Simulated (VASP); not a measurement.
Here is a VASP 6.6.1 calculation.

POSCAR

```
Rh
1.0
    2.5361034544      0.0000000000      0.0000000000
    0.0000000000      2.5361034544      0.0000000000
    0.0000000000      0.0000000000      2.5361034544
Rh
1
Direct
    0.0000000000      0.0000000000      0.0000000000
```

Contents of INCAR.step1:

```
ALGO = Normal ; EDIFF = 1E-5
ENCUT = 440 ; GGA = PE
GGA_COMPAT = False ; ISMEAR = -1
LASPH = True ; LCHARG = False
LREAL = False ; LWAVE = True
NBANDS = 14 ; NELM = 120
PREC = Accurate ; SIGMA = 0.08
```

File INCAR.step2:

```
ALGO = Normal ; EDIFF = 1E-8
ENCUT = 440 ; GGA_COMPAT = False
ISIF = 2 ; ISMEAR = -1
ISTART = 1 ; LASPH = True
LCHARG = False ; LEFG = True
LMIXTAU = True ; LREAL = False
LWAVE = False ; METAGGA = R2SCAN
NBANDS = 14 ; NELM = 120
PREC = Accurate ; SIGMA = 0.08
```

KPOINTS

```
k-points
0
Gamma
  14 14 14
```

Potentials or basis: VASP PAW PBE potentials, release 64 (Rh_pv).

The run is started by

```console
$ cat potpaw_PBE.64/Rh_pv/POTCAR > POTCAR
$ cp INCAR.step1 INCAR
$ mpirun -np 1 vasp_std > vasp.out
$ cp INCAR.step2 INCAR
$ mpirun -np 1 vasp_std > vasp.out
```

Q: Estimate the band gap on the k mesh.

A: Zero (an odd number of electrons rules out a gap without spin polarisation).

Q: Estimate the pressure.

A: -4.7 GPa.

Caveat: the cell stands under tension; the PAW data sets were made with another functional, which shifts forces and pressure a little.

The VASP run behind this needed 81 s of wall time on one MPI rank of Intel Xeon 8481C. The host was shared with other jobs.
